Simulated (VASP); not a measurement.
# Ag (P6_3/mmc) in VASP: a series of runs, part 2 of 2

VASP 6.6.1. Earlier steps stand in the parts before.

## Step 3: Single point, PBE

The input, INCAR:

```
SYSTEM = Ag
PREC = Accurate
ENCUT = 520
EDIFF = 1E-6
ISMEAR = 0
SIGMA = 0.15
LREAL = .False.
LASPH = .True.
NELM = 100
ALGO = Fast
ISIF = 2
LWAVE = .False.
LCHARG = .False.
GGA = PE
NBANDS = 18
```

The input, KPOINTS:

```
Automatic mesh
0
Gamma
  24 24 12
  0 0 0
```

The input, POSCAR:

```
Ag
1.0
    2.9299980804      0.0000000000      0.0000000000
   -1.4649990402      2.5374527707      0.0000000000
    0.0000000000      0.0000000000      4.7900000000
Ag
2
Direct
    0.3333333333      0.6666666667      0.2500000000
    0.6666666667      0.3333333333      0.7500000000
```

Potentials or basis: VASP PAW PBE potentials, release 64 (Ag).

Command:

```
$ cat potpaw_PBE.64/Ag/POTCAR > POTCAR
$ mpirun -np 1 vasp_std > vasp.out
```

OUTCAR:

```text
SYSTEM = Ag
   PREC = Accurate
   ENCUT = 520
   EDIFF = 1E-6
   ISMEAR = 0
   LREAL = .False.
   LASPH = .True.
   NELM = 100
   ISIF = 2
   GGA = PE

 ion  position               nearest neighbor table
   1  0.333  0.667  0.250-   2 2.93   2 2.93   2 2.93   2 2.93   2 2.93   2 2.93
   2  0.667  0.333  0.750-   1 2.93   1 2.93   1 2.93   1 2.93   1 2.93   1 2.93

  LATTYP: Found a hexagonal cell.
 ALAT       =     2.9299980804
 C/A-ratio  =     1.6348133577

  Lattice vectors:

[... 696 lines left out ...]

  FORCE on cell =-STRESS in cart. coord.  units (eV):
  Direction    XX          YY          ZZ          XY          YZ          ZX
  --------------------------------------------------------------------------------------
  -------------------------------------------------------------------------------------
  Total        0.0354817      0.0354817      0.1351482      0.0000000      0.0000000      0.0000000
  in kB        1.5962966      1.5962966      6.0802324      0.0000000      0.0000000      0.0000000
  external PRESSURE =       3.0909418 kB  Pullay stress =       0.0000000 kB

 VOLUME and BASIS-vectors are now :
 -----------------------------------------------------------------------------
  energy-cutoff  :      520.00
  volume of cell :       35.61
      direct lattice vectors                 reciprocal lattice vectors
     2.929998080  0.000000000  0.000000000     0.341297152  0.197048003  0.000000000
    -1.464999040  2.537452771  0.000000000     0.000000000  0.394096005  0.000000000
     0.000000000  0.000000000  4.790000000     0.000000000  0.000000000  0.208768267

 POSITION                                       TOTAL-FORCE (eV/Angst)
 -----------------------------------------------------------------------------------
     -0.00000      1.69164      1.19750         0.000000      0.000000      0.000000
      1.46500      0.84582      3.59250        -0.000000     -0.000000      0.000000
 -----------------------------------------------------------------------------------
    total drift:                               -0.000000      0.000000     -0.000000

  FREE ENERGIE OF THE ION-ELECTRON SYSTEM (eV)
  ---------------------------------------------------
  free  energy   TOTEN  =        -5.4315396965 eV

  energy  without entropy=       -5.4254469377  energy(sigma->0) =       -5.42849332
```

OSZICAR:

```text
N       E                     dE             d eps       ncg     rms          rms(c)
DAV:   1     0.125012330952E+03    0.12501E+03   -0.11763E+04 15404   0.121E+03
DAV:   2    -0.384319393834E+01   -0.12886E+03   -0.12234E+03 15994   0.266E+02
DAV:   3    -0.590401109867E+01   -0.20608E+01   -0.20540E+01 17670   0.379E+01
DAV:   4    -0.591035598413E+01   -0.63449E-02   -0.63443E-02 17038   0.207E+00
DAV:   5    -0.591040856562E+01   -0.52581E-04   -0.52582E-04 16974   0.202E-01    0.660E+00
RMM:   6    -0.544882359008E+01    0.46158E+00   -0.11000E+00 15382   0.853E+00    0.430E+00
RMM:   7    -0.543634721854E+01    0.12476E-01   -0.21396E-02 16073   0.145E+00    0.252E+00
RMM:   8    -0.543157730252E+01    0.47699E-02   -0.17230E-03 16037   0.363E-01    0.234E-01
RMM:   9    -0.543153220779E+01    0.45095E-04   -0.34335E-04 16769   0.150E-01    0.836E-02
RMM:  10    -0.543153746138E+01   -0.52536E-05   -0.41464E-05 16738   0.498E-02    0.366E-02
RMM:  11    -0.543153969100E+01   -0.22296E-05   -0.10726E-05 14947   0.208E-02    0.109E-02
RMM:  12    -0.543153969645E+01   -0.54542E-08   -0.83396E-07 11921   0.656E-03
   1 F= -.54315397E+01 E0= -.54284933E+01  d E =-.609276E-02
```

Run time: 2.9 min. Hardware: 1 thread of Intel Xeon Platinum 8259CL at 2.50GHz (Skylake/Cascade Lake), shared host; peak memory 0.33 GiB.

What came out:

| Item | Value |
| --- | --- |
| Free energy | -5.4315 eV |
| Pressure | 0.3 GPa |
| Band gap on the k mesh | zero (bands 11 and 12 overlap by 7.36 eV) |

Stress tensor (GPa, compression positive):
```
0.16 0.00 0.00
0.00 0.16 0.00
0.00 0.00 0.61
```

## Step 4: Single point, PBE

The input, INCAR:

```
PREC     = Accurate       # precision mode
ENCUT    = 500            # plane-wave cutoff, eV
EDIFF    = 1E-6           # SCF threshold, eV
ISMEAR   = 1              # smearing method
SIGMA    = 0.15           # smearing width, eV
LREAL    = F              # projectors in reciprocal space
LASPH    = T              # aspherical terms in the spheres
NELM     = 120            # most SCF steps
ALGO     = Normal         # electronic algorithm
ISIF     = 2              # what is computed and relaxed
LWAVE    = F              # write WAVECAR
LCHARG   = F              # write CHGCAR
GGA      = PE             # functional
NBANDS   = 18             # bands
GGA_COMPAT= F
```

The input, KPOINTS:

```
regular mesh
0
Gamma
  24 24 12
```

POSCAR is that of step 3.

Command:

```
$ cat potpaw_PBE.64/Ag/POTCAR > POTCAR
$ mpirun -np 1 vasp_std > vasp.out
```

Run time: 3.9 min. Hardware: 1 thread of Intel Xeon 8259CL, shared host; peak memory 0.33 GiB.

Results (log left out):

```
Free energy            : -5.4285 eV
Pressure               : 0.3 GPa
Band gap on the k mesh : zero (bands 11 and 12 overlap by 7.36 eV)
```

Stress tensor (GPa, compression positive):
```
0.14 0.00 0.00
0.00 0.14 0.00
0.00 0.00 0.50
```

Levels at points of the mesh, in eV from the Fermi level:
```
           k point  band 8  band 9  band 10  band 11  band 12  band 13  band 14  band 15
(0.00, 0.00, 0.00)   -4.09   -4.09    -3.15    -3.15    -0.35     3.28    15.47    17.33
(0.50, 0.00, 0.00)   -3.03   -2.98    -2.90     0.06     1.39     6.63     6.90     8.95
(0.00, 0.00, 0.50)   -4.45   -3.44    -3.44    -3.44    -3.44    10.74    10.74    15.82
(0.50, 0.00, 0.50)   -3.19   -2.95    -2.95     0.75     0.75     4.28     4.28    13.22
```

## Step 5: The runs side by side

| k mesh | cutoff (eV) | smearing | gap on the mesh (eV) | pressure (GPa) |
| --- | --- | --- | --- | --- |
| 18 × 18 × 10 | 520 | gaussian 0.15 eV | none | 0.4 |
| 24 × 24 × 12 | 520 | gaussian 0.15 eV | none | 0.3 |
| 24 × 24 × 12 | 500 | methfessel-paxton 0.15 eV | none | 0.3 |

Alike in all rows: task single point; level PBE; potentials or basis VASP PAW PBE potentials, release 64 (Ag); no spin polarisation; cell as given.

Total energies depend on the potentials used, so only differences within one code and one set of settings carry meaning.
